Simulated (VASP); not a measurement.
# CuO (Cc) in VASP: a series of runs, part 2 of 2

VASP 6.6.1.

**3. Single point, PBE+U, collinear spin, ferromagnetic start**

Input file INCAR:

```
  PREC = Accurate
  ENCUT = 600
  EDIFF = 1E-6
  ISMEAR = 0
  SIGMA = 0.05
  LREAL = False
  LASPH = True
  NELM = 200
  ALGO = Normal
  ISIF = 2
  LWAVE = False
  LCHARG = False
  ISPIN = 2
  MAGMOM = 0.48 0.48 0.25 0.25
  LORBIT = 11
  LMAXMIX = 4
  LDAU = True
  LDAUTYPE = 2
  LDAUL = 2 -1
  LDAUU = 3 0
  LDAUJ = 0 0
  LDAUPRINT = 1
  GGA = PE
  NBANDS = 29
  GGA_COMPAT = False
```

Input file KPOINTS:

```
Automatic mesh
0
Gamma
  7 7 4
```

Input file POSCAR:

```
CuO
1.0
    2.3446497600     -1.7133998200      0.0000000000
    2.3446497600      1.7133998200      0.0000000000
   -0.8605499100      0.0000000000      5.0594394800
Cu O
2 2
Direct
    0.0032000000      0.4968000000      0.0000000000
    0.4968000000      0.0032000000      0.5000000000
    0.5714000000      0.4056000000      0.2537000000
    0.4056000000      0.5714000000      0.7537000000
```

Potentials or basis: VASP PAW PBE potentials, release 64 (Cu, O).

Started as:

```bash
cat potpaw_PBE.64/Cu/POTCAR potpaw_PBE.64/O/POTCAR > POTCAR
mpirun -np 1 vasp_std > vasp.out
```

OUTCAR:

```text
PREC = Accurate
   ENCUT = 600
   EDIFF = 1E-6
   ISMEAR = 0
   LREAL = False
   LASPH = True
   NELM = 200
   ISIF = 2
   ISPIN = 2
   LORBIT = 11
   GGA = PE

 ion  position               nearest neighbor table
   1  0.003  0.497  0.000-   4 1.91   3 1.93   4 1.98   3 2.02
   2  0.497  0.003  0.500-   3 1.91   4 1.93   3 1.98   4 2.02
   3  0.571  0.406  0.254-   2 1.91   1 1.93   2 1.98   1 2.02
   4  0.406  0.571  0.754-   1 1.91   2 1.93   1 1.98   2 2.02

  LATTYP: Found a base centered monoclinic cell.
 ALAT       =     4.6892995200
 B/A-ratio  =     0.7307700490
 C/A-ratio  =     1.0944283419
 COS(beta)  =    -0.1676798045

  Lattice vectors:

 A1 = (   2.3446497600,  -1.7133998200,   0.0000000000)
 A2 = (   2.3446497600,   1.7133998200,   0.0000000000)
 A3 = (  -0.8605499100,   0.0000000000,   5.0594394800)

Analysis of symmetry for initial positions (statically):
=====================================================================
 Subroutine PRICEL returns:
 Original cell was already a primitive cell.

 Routine SETGRP: Setting up the symmetry group for a
 base centered monoclinic supercell.

 Subroutine GETGRP returns: Found  2 space group operations
 (whereof  1 operations were pure point group operations)
 out of a pool of  4 trial point group operations.

The static configuration has the point symmetry C_1 .
 The point group associated with its full space group is C_1h.

Analysis of symmetry for dynamics (positions and initial velocities):
=====================================================================
 Subroutine PRICEL returns:
 Original cell was already a primitive cell.

 Routine SETGRP: Setting up the symmetry group for a
 base centered monoclinic supercell.

 Subroutine GETGRP returns: Found  2 space group operations
 (whereof  1 operations were pure point group operations)
 out of a pool of  4 trial point group operations.

The dynamic configuration has the point symmetry C_1 .
 The point group associated with its full space group is C_1h.

Analysis of structural, dynamic, and magnetic symmetry:
=====================================================================
 Subroutine PRICEL returns:
 Original cell was already a primitive cell.

 Routine SETGRP: Setting up the symmetry group for a
 base centered monoclinic supercell.

 Subroutine GETGRP returns: Found  2 space group operations
 (whereof  1 operations were pure point group operations)
 out of a pool of  4 trial point group operations.

The overall configuration has the point symmetry C_1 .
 The point group associated with its full space group is C_1h.

 Subroutine INISYM returns: Found  2 space group operations
 (whereof  1 operations are pure point group operations),
 and found     1 'primitive' translations
[... 172 lines left out ...]
  o =  1.0206  v = -0.0879 -0.5641  0.0138  0.7802 -0.2553  0.0000  0.0000  0.0000  0.0000  0.0000      0.0000  0.0000  0.0000  0.0000  0.0000  0.0000  0.0000  0.0000  0.0000  0.0000

atom =   2  type =  1  l = 2

 onsite density matrix

spin component  1

  0.9610 -0.0005 -0.0082  0.0066 -0.0019
 -0.0005  0.9866  0.0004  0.0223 -0.0072
 -0.0082  0.0004  0.9724  0.0010 -0.0015
  0.0066  0.0223  0.0010  1.0006 -0.0096
 -0.0019 -0.0072 -0.0015 -0.0096  0.9747

spin component  2

  0.9442 -0.0391 -0.0111 -0.0452  0.0153
 -0.0391  0.7990 -0.0035 -0.2318  0.0776
 -0.0111 -0.0035  0.9662 -0.0042 -0.0003
 -0.0452 -0.2318 -0.0042  0.6331  0.1111
  0.0153  0.0776 -0.0003  0.1111  0.9242

 occupancies and eigenvectors

  o =  0.4252  v =  0.0000  0.0000  0.0000  0.0000  0.0000  0.1177  0.5521  0.0120  0.7822 -0.2636      0.0000  0.0000  0.0000  0.0000  0.0000  0.0000  0.0000  0.0000  0.0000  0.0000
  o =  0.9442  v =  0.0000  0.0000  0.0000  0.0000  0.0000 -0.8478 -0.1966 -0.4167  0.2305 -0.1255      0.0000  0.0000  0.0000  0.0000  0.0000  0.0000  0.0000  0.0000  0.0000  0.0000
  o =  0.9551  v =  0.8631  0.1700  0.4233 -0.2011  0.0811  0.0000  0.0000  0.0000  0.0000  0.0000      0.0000  0.0000  0.0000  0.0000  0.0000  0.0000  0.0000  0.0000  0.0000  0.0000
  o =  0.9615  v =  0.0000  0.0000  0.0000  0.0000  0.0000 -0.1079  0.0255  0.0978  0.3129  0.9382      0.0000  0.0000  0.0000  0.0000  0.0000  0.0000  0.0000  0.0000  0.0000  0.0000
  o =  0.9633  v =  0.0000  0.0000  0.0000  0.0000  0.0000  0.1592 -0.7799  0.3500  0.4694 -0.1535      0.0000  0.0000  0.0000  0.0000  0.0000  0.0000  0.0000  0.0000  0.0000  0.0000
  o =  0.9707  v =  0.0468 -0.6289  0.3535  0.5707  0.3895  0.0000  0.0000  0.0000  0.0000  0.0000      0.0000  0.0000  0.0000  0.0000  0.0000  0.0000  0.0000  0.0000  0.0000  0.0000
  o =  0.9716  v = -0.1534  0.4649 -0.0565 -0.0334  0.8695  0.0000  0.0000  0.0000  0.0000  0.0000      0.0000  0.0000  0.0000  0.0000  0.0000  0.0000  0.0000  0.0000  0.0000  0.0000
  o =  0.9724  v =  0.0000  0.0000  0.0000  0.0000  0.0000 -0.4800  0.2183  0.8332 -0.1299 -0.1046      0.0000  0.0000  0.0000  0.0000  0.0000  0.0000  0.0000  0.0000  0.0000  0.0000
  o =  0.9772  v = -0.4708  0.2030  0.8321 -0.1553 -0.1435  0.0000  0.0000  0.0000  0.0000  0.0000      0.0000  0.0000  0.0000  0.0000  0.0000  0.0000  0.0000  0.0000  0.0000  0.0000
  o =  1.0206  v =  0.0879  0.5641  0.0138  0.7802 -0.2553  0.0000  0.0000  0.0000  0.0000  0.0000      0.0000  0.0000  0.0000  0.0000  0.0000  0.0000  0.0000  0.0000  0.0000  0.0000

 number of electron      33.9999993 magnetization       1.9492469

 Free energy of the ion-electron system (eV)
  ---------------------------------------------------
  ext. energy  EPLUGINS =         0.00000000
  ---------------------------------------------------
  free energy    TOTEN  =       -17.55464862 eV

  energy without entropy =      -17.55401225  energy(sigma->0) =      -17.55433043

 E-fermi :   5.3798     XC(G=0): -11.8581

 val. band max:        5.3751326234   @ k =  -0.4286  -0.4286   0.2500
 cond. band min:       5.4005323557   @ k =  -0.4286   0.2857  -0.0000
 fundamental gap:      0.0253997323
 Fermi energy:         5.3798173725

 spin component 1

 k-point     1 :       0.0000    0.0000    0.0000
  band No.  band energies     occupation
      1     -14.2556      1.00000
      2     -12.9268      1.00000
      3      -2.7490      1.00000
      4      -1.2970      1.00000
      5      -0.9251      1.00000
      6       0.7948      1.00000
[... 1529 lines left out ...]
     28      23.8551      0.00000
     29      25.7449      0.00000

 [... further k-points ...]

------------------------ aborting loop because EDIFF is reached ----------------------------------------

  FORCE on cell =-STRESS in cart. coord.  units (eV):
  Direction    XX          YY          ZZ          XY          YZ          ZX
  --------------------------------------------------------------------------------------
  -------------------------------------------------------------------------------------
  Total        1.1802587      1.4660217      1.4823011      0.0000000      0.0000000     -0.0512039
  in kB       46.5177502     57.7805792     58.4222019      0.0000000      0.0000000     -2.0181098
  external PRESSURE =      54.2401771 kB  Pullay stress =       0.0000000 kB

 VOLUME and BASIS-vectors are now :
 -----------------------------------------------------------------------------
  energy-cutoff  :      600.00
  volume of cell :       40.65
      direct lattice vectors                 reciprocal lattice vectors
     2.344649760 -1.713399820  0.000000000     0.213251467 -0.291817470  0.036271514
     2.344649760  1.713399820  0.000000000     0.213251467  0.291817470  0.036271514
    -0.860549910  0.000000000  5.059439480     0.000000000  0.000000000  0.197650353

 POSITION                                       TOTAL-FORCE (eV/Angst)
 -----------------------------------------------------------------------------------
      1.17232      0.84573      0.00000        -0.696319      0.303008      0.292454
      0.74205     -0.84573      2.52972        -0.696319     -0.303008      0.292454
      2.07240     -0.28408      1.28358         0.696319      0.128941     -0.292454
      1.64213      0.28408      3.81330         0.696319     -0.128941     -0.292454
 -----------------------------------------------------------------------------------
    total drift:                               -0.000092      0.000000      0.000390

  FREE ENERGIE OF THE ION-ELECTRON SYSTEM (eV)
  ---------------------------------------------------
  free  energy   TOTEN  =       -17.5546486238 eV

  energy  without entropy=      -17.5540122458  energy(sigma->0) =      -17.55433043

 total charge

# of ion       s       p       d       tot
------------------------------------------
    1        0.378   0.389   9.141   9.908
    2        0.378   0.389   9.141   9.908
    3        1.556   3.433   0.000   4.990
    4        1.556   3.433   0.000   4.990
--------------------------------------------------
tot          3.868   7.645  18.283  29.795

 magnetization (x)

# of ion       s       p       d       tot
------------------------------------------
    1       -0.003   0.004   0.629   0.629
    2       -0.003   0.004   0.629   0.629
    3        0.019   0.284   0.000   0.304
    4        0.019   0.284   0.000   0.304
--------------------------------------------------
tot          0.032   0.577   1.258   1.866
```

Wall time 5.3 min (1 thread of Oxide Virtual Turin-like, shared host); peak memory 0.23 GiB.

Results:

* Free energy: -17.5546 eV
* Pressure: 5.4 GPa
* Largest force: 0.814 eV/Å
* Net moment: 1.95 μB per cell
* Site moments: Cu +0.63; O +0.30 μB
* Valence electrons inside the program's atomic spheres: Cu 9.91; O 4.99

Forces on the atoms (eV/Å):
```
Cu  -0.696  0.303  0.292
Cu  -0.696 -0.303  0.292
O    0.696  0.129 -0.292
O    0.696 -0.129 -0.292
```

Stress tensor (GPa, compression positive):
```
 4.65  0.00 -0.20
 0.00  5.78  0.00
-0.20  0.00  5.84
```

Levels at points of the mesh, in eV from the Fermi level:
Spin up:
```
           k point  band 15  band 16  band 17  band 18  band 19  band 20  band 21  band 22
(0.00, 0.00, 0.00)    -2.64    -2.33    -0.49     0.09     1.71     6.36     8.25    13.65
(0.00, 0.00, 0.50)    -1.91    -1.91    -0.58    -0.58     4.02     4.02    11.87    11.87
```
Spin down:
```
           k point  band 12  band 13  band 14  band 15  band 16  band 17  band 18  band 19  band 20  band 21
(0.00, 0.00, 0.00)    -2.75    -2.41    -2.19    -2.17    -1.71     1.18     1.99     2.00     6.48     8.62
(0.00, 0.00, 0.50)    -3.18    -2.76    -2.76    -1.37    -1.37     1.39     1.39     4.33     4.33    12.03
```

Eigenvalues of the final occupation matrices:
```tsv
site	spin	trace	eigenvalues
site 1 d	1	4.90	0.96 0.97 0.97 0.98 1.02
site 1 d	2	4.27	0.43 0.94 0.96 0.96 0.97
site 2 d	1	4.90	0.96 0.97 0.97 0.98 1.02
site 2 d	2	4.27	0.43 0.94 0.96 0.96 0.97
```

Caveat: the cell stands under pressure. The state reached can hang on the start; a lower one may exist.

**4. Single point, PBE+U, collinear spin**

Input file INCAR:

```
PREC = Accurate
ENCUT = 600
EDIFF = 1E-6
ISMEAR = 0
SIGMA = 0.05
LREAL = False
LASPH = True
NELM = 200
ALGO = Normal
ISIF = 2
LWAVE = False
LCHARG = False
ISPIN = 2
MAGMOM = 0.5 -0.5 0 0
LORBIT = 11
LMAXMIX = 4
LDAU = True
LDAUTYPE = 2
LDAUL = 2 -1
LDAUU = 3 0
LDAUJ = 0 0
LDAUPRINT = 1
GGA = PE
NBANDS = 29
GGA_COMPAT = False
```

Input file KPOINTS:

```
regular mesh
0
Gamma
  7 7 4
```

POSCAR is that of step 3.

Potentials or basis: VASP PAW PBE potentials, release 64 (Cu, O).

Started as:

```bash
cat potpaw_PBE.64/Cu/POTCAR potpaw_PBE.64/O/POTCAR > POTCAR
mpirun -np 1 vasp_std > vasp.out
```

OUTCAR:

```text
PREC = Accurate
   ENCUT = 600
   EDIFF = 1E-6
   ISMEAR = 0
   LREAL = False
   LASPH = True
   NELM = 200
   ISIF = 2
   ISPIN = 2
   LORBIT = 11
   GGA = PE

 ion  position               nearest neighbor table
   1  0.003  0.497  0.000-   4 1.91   3 1.93   4 1.98   3 2.02
   2  0.497  0.003  0.500-   3 1.91   4 1.93   3 1.98   4 2.02
   3  0.571  0.406  0.254-   2 1.91   1 1.93   2 1.98   1 2.02
   4  0.406  0.571  0.754-   1 1.91   2 1.93   1 1.98   2 2.02

  LATTYP: Found a base centered monoclinic cell.
 ALAT       =     4.6892995200
[... 1841 lines left out ...]
  volume of cell :       40.65
      direct lattice vectors                 reciprocal lattice vectors
     2.344649760 -1.713399820  0.000000000     0.213251467 -0.291817470  0.036271514
     2.344649760  1.713399820  0.000000000     0.213251467  0.291817470  0.036271514
    -0.860549910  0.000000000  5.059439480     0.000000000  0.000000000  0.197650353

 POSITION                                       TOTAL-FORCE (eV/Angst)
 -----------------------------------------------------------------------------------
      1.17232      0.84573      0.00000        -0.647094      0.311672      0.289164
      0.74205     -0.84573      2.52972        -0.647094     -0.311672      0.289164
      2.07240     -0.28408      1.28358         0.647094      0.116738     -0.289164
      1.64213      0.28408      3.81330         0.647094     -0.116738     -0.289164
 -----------------------------------------------------------------------------------
    total drift:                               -0.000041      0.000000      0.000397

  FREE ENERGIE OF THE ION-ELECTRON SYSTEM (eV)
  ---------------------------------------------------
  free  energy   TOTEN  =       -17.7019426602 eV

  energy  without entropy=      -17.7019426588  energy(sigma->0) =      -17.70194266

 total charge

# of ion       s       p       d       tot
------------------------------------------
    1        0.377   0.388   9.155   9.919
    2        0.377   0.388   9.155   9.919
    3        1.561   3.422   0.000   4.982
    4        1.561   3.422   0.000   4.982
--------------------------------------------------
tot          3.875   7.619  18.310  29.804

 magnetization (x)

# of ion       s       p       d       tot
------------------------------------------
    1       -0.007  -0.007   0.544   0.530
    2        0.007   0.007  -0.544  -0.530
    3       -0.000  -0.004   0.000  -0.004
    4        0.000   0.004   0.000   0.004
--------------------------------------------------
tot          0.000   0.000   0.000   0.000
```

OSZICAR:

```text
N       E                     dE             d eps       ncg     rms          rms(c)
DAV:   1     0.322760356336E+03    0.32276E+03   -0.17393E+04  7665   0.210E+03
DAV:   2     0.214115527881E+02   -0.30135E+03   -0.27042E+03  7030   0.404E+02
DAV:   3    -0.207168681733E+02   -0.42128E+02   -0.39427E+02  7764   0.151E+02
DAV:   4    -0.220837770686E+02   -0.13669E+01   -0.13575E+01  8418   0.300E+01
DAV:   5    -0.221060784035E+02   -0.22301E-01   -0.22299E-01  8137   0.368E+00    0.160E+01
DAV:   6    -0.187960762494E+02    0.33100E+01   -0.23293E+01  9743   0.126E+02    0.999E+00
DAV:   7    -0.175813628587E+02    0.12147E+01   -0.52584E+00  8821   0.793E+01    0.270E+00
DAV:   8    -0.177188673403E+02   -0.13750E+00   -0.94629E-01 10135   0.941E+00    0.218E+00
DAV:   9    -0.176895452244E+02    0.29322E-01   -0.12297E-01 10407   0.177E+01    0.149E+00
DAV:  10    -0.177023034998E+02   -0.12758E-01   -0.50214E-02 10701   0.281E+00    0.969E-01
DAV:  11    -0.177012223898E+02    0.10811E-02   -0.14004E-02 10705   0.532E+00    0.116E-01
DAV:  12    -0.177019155708E+02   -0.69318E-03   -0.53757E-03 10533   0.718E-01    0.674E-02
DAV:  13    -0.177019235054E+02   -0.79346E-05   -0.21156E-04 10800   0.227E-01    0.242E-02
DAV:  14    -0.177019331958E+02   -0.96904E-05   -0.50159E-05 10964   0.186E-01    0.222E-02
DAV:  15    -0.177019419734E+02   -0.87776E-05   -0.23650E-05 10688   0.114E-01    0.620E-03
DAV:  16    -0.177019426602E+02   -0.68680E-06   -0.46673E-07  4326   0.290E-02
   1 F= -.17701943E+02 E0= -.17701943E+02  d E =-.141493E-08  mag=     0.0000
```

stdout:

```text
POSCAR found type information on POSCAR CuO
 POSCAR found :  2 types and       4 ions
 scaLAPACK will be used
 LDA part: xc-table for (Slater+PW92), standard interpolation
 POSCAR, INCAR and KPOINTS ok, starting setup
 FFT: planning ... GRIDC
 FFT: planning ... GRID_SOFT
 FFT: planning ... GRID
 WAVECAR not read
 entering main loop
```

Run time: 6.2 min. Hardware: 1 thread of Oxide Virtual Turin-like, shared host; peak memory 0.23 GiB.

What came out:

```
Free energy                                           : -17.7019 eV
Pressure                                              : 4.6 GPa
Largest force                                         : 0.774 eV/Å
Band gap on the k mesh                                : 0.35 eV (least direct gap 0.71 eV)
Net moment                                            : 0.00 μB per cell
Site moments                                          : Cu +0.53, -0.53; O -0.00, +0.00 μB
Valence electrons inside the program's atomic spheres : Cu 9.92; O 4.98
```

Forces in eV/Å, atoms in the order of the input:
```
Cu  -0.647  0.312  0.289
Cu  -0.647 -0.312  0.289
O    0.647  0.117 -0.289
O    0.647 -0.117 -0.289
```

Levels at points of the mesh, in eV from the valence-band top:
Spin up:
```
           k point  band 14  band 15  band 16  band 17  band 18  band 19  band 20  band 21
(0.00, 0.00, 0.00)    -2.42    -2.29    -2.01     0.00     1.58     1.95     6.50     8.51
(0.00, 0.00, 0.50)    -2.76    -1.57    -1.54    -0.33     1.31     4.21     4.30    12.03
```
Spin down:
| k point | band 15 | band 16 | band 17 | band 18 | band 19 | band 20 |
| --- | --- | --- | --- | --- | --- | --- |
| (0.00, 0.00, 0.00) | -2.29 | -2.01 | 0.00 | 1.58 | 1.95 | 6.50 |
| (0.00, 0.00, 0.50) | -1.57 | -1.54 | -0.33 | 1.31 | 4.21 | 4.30 |

Eigenvalues of the final occupation matrices:
| site | spin | trace | eigenvalues |
| --- | --- | --- | --- |
| site 1 d | 1 | 4.86 | 0.95 0.97 0.97 0.97 1.00 |
| site 1 d | 2 | 4.32 | 0.45 0.95 0.97 0.97 0.98 |
| site 2 d | 1 | 4.32 | 0.45 0.95 0.97 0.97 0.98 |
| site 2 d | 2 | 4.86 | 0.95 0.97 0.97 0.97 1.00 |

Caveat: the cell stands under pressure; semilocal functionals underestimate gaps, and a narrow one can read as zero. A k mesh can miss the band edges.

**5. Overview**

```tsv
spin	fixed moment (μB)	gap on the mesh (eV)	pressure (GPa)	moment (μB)	largest force (eV/Å)
collinear, zero start	0.0	-	4.0	0.00	0.74
collinear, ferromagnetic start	-	none	5.4	1.95	0.81
collinear	-	0.35	4.6	0.00	0.77
```

Alike in all rows: task single point; level PBE+U; potentials or basis VASP PAW PBE potentials, release 64 (Cu, O); Cu d U = 3.0 eV; cell as given; k mesh 7 × 7 × 4; cutoff (eV) 600; smearing gaussian 0.05 eV.

Caveats: the cell stands under pressure; the total moment is fixed, so each spin has its own Fermi level (at least some runs); semilocal functionals underestimate gaps, and a narrow one can read as zero (at least some runs).

Absolute energies hang on the potentials; compare differences alone.

The gap in the log of VASP goes by the Fermi energy; the results here count the filled bands.